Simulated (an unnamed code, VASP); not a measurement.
**One calculation of Al2GaN3, two programs**

Contents of INCAR:

```
PREC     = Accurate       # precision mode
ENCUT    = 600            # plane-wave cutoff, eV
EDIFF    = 1E-6           # SCF threshold, eV
ISMEAR   = 0              # smearing method
SIGMA    = 0.1            # smearing width, eV
LREAL    = F              # projectors in reciprocal space
LASPH    = T              # aspherical terms in the spheres
NELM     = 120            # most SCF steps
ALGO     = Normal         # electronic algorithm
ISIF     = 2              # what is computed and relaxed
LWAVE    = F              # write WAVECAR
LCHARG   = T              # write CHGCAR
GGA      = PE             # functional
LELF     = T              # ELF
LVHAR    = T            
NBANDS   = 46             # bands
GGA_COMPAT= F
```

Contents of KPOINTS:

```
Automatic mesh
0
Gamma
  6 6 4
```

File POSCAR:

```
Al2GaN3
1.0
    5.4685280000      0.0000000000      0.0000000000
   -2.7342640000      4.7358841000      0.0000000000
    0.0000000000      0.0000000000      5.1031560000
Al Ga N
4 2 6
Direct
    0.6687975000      0.0000000000      0.9972550000
    0.3312025000      0.3312025000      0.9972550000
    0.0000000000      0.6687975000      0.9972550000
    0.0000000000      0.0000000000      0.4986360000
    0.6666667000      0.3333333000      0.4985220000
    0.3333333000      0.6666667000      0.4985220000
    0.6755295000      0.0000000000      0.3715540000
    0.3244705000      0.3244705000      0.3715540000
    0.0000000000      0.6755295000      0.3715540000
    0.0000000000      0.0000000000      0.8738580000
    0.6666667000      0.3333333000      0.8870170000
    0.3333333000      0.6666667000      0.8870170000
```

Input for the unnamed code:

```yaml
crystal:
  lattice:
    - [5.468528, 0.0, 0.0]
    - [-2.734264, 4.7358841, 0.0]
    - [0.0, 0.0, 5.103156]
  atoms:
    - { symbol: Al, position: [0.6687975, 0.0, 0.997255] }
    - { symbol: Al, position: [0.3312025, 0.3312025, 0.997255] }
    - { symbol: Al, position: [0.0, 0.6687975, 0.997255] }
    - { symbol: Al, position: [0.0, 0.0, 0.498636] }
    - { symbol: Ga, position: [0.6666667, 0.3333333, 0.498522] }
    - { symbol: Ga, position: [0.3333333, 0.6666667, 0.498522] }
    - { symbol: "N", position: [0.6755295, 0.0, 0.371554] }
    - { symbol: "N", position: [0.3244705, 0.3244705, 0.371554] }
    - { symbol: "N", position: [0.0, 0.6755295, 0.371554] }
    - { symbol: "N", position: [0.0, 0.0, 0.873858] }
    - { symbol: "N", position: [0.6666667, 0.3333333, 0.887017] }
    - { symbol: "N", position: [0.3333333, 0.6666667, 0.887017] }
basis:
  ecutwfc: 420
kpoints:
  mp_grid: { grid: [6, 6, 4] }
hamiltonian:
  xc: pbe
scf:
  occupations: { method: gaussian, width: 0.1 }
  lower_state_search: "off"
output:
  forces: true
  stress: true
  eigenvalues: true
```

Alike in both runs: task single point; functional PBE; k mesh 6 × 6 × 4; occupations gaussian, width 0.1 eV; no spin polarisation.

|  | VASP | unnamed code |
| --- | --- | --- |
| version | VASP 6.6.1 | unnamed code |
| potentials or method | VASP PAW PBE potentials, release 64 (Al, Ga_d, N) | scalar-relativistic, plane waves, PAW |
| plane-wave cutoff (eV) | 600 | 420 |
| valence electrons in the cell | 68 | 68 |

The unnamed code gave:

- gap on the k mesh at the Fermi level (eV): 3.20
- least direct gap on the mesh (eV): 3.20
- pressure (GPa): 0.0
- rms of the force components (eV/Å): 0.001

Which values does VASP return?

gap on the k mesh at the Fermi level (eV): 3.21; least direct gap on the mesh (eV): 3.21; pressure (GPa): -0.3; rms of the force components (eV/Å): 0.008.

Atom by atom the forces differ by 0.008 eV/Å (rms over components). The functional is the same, so the differences come from potentials, cutoffs and numerics.

Time and hardware:

- unnamed code: 2.8 s of wall time on 4 threads of an Intel Xeon 6975P-C (Granite Rapids), started by `dft run input.yaml --threads 4 --pin off --max-ram 8192MiB --backend cpu --events-out ev --progress --plain --runs-dir out`.

Each time is that of a single run on a host shared with other jobs, which can slow it. A run may also have computed things that aren't shown. The unnamed code was a development build.
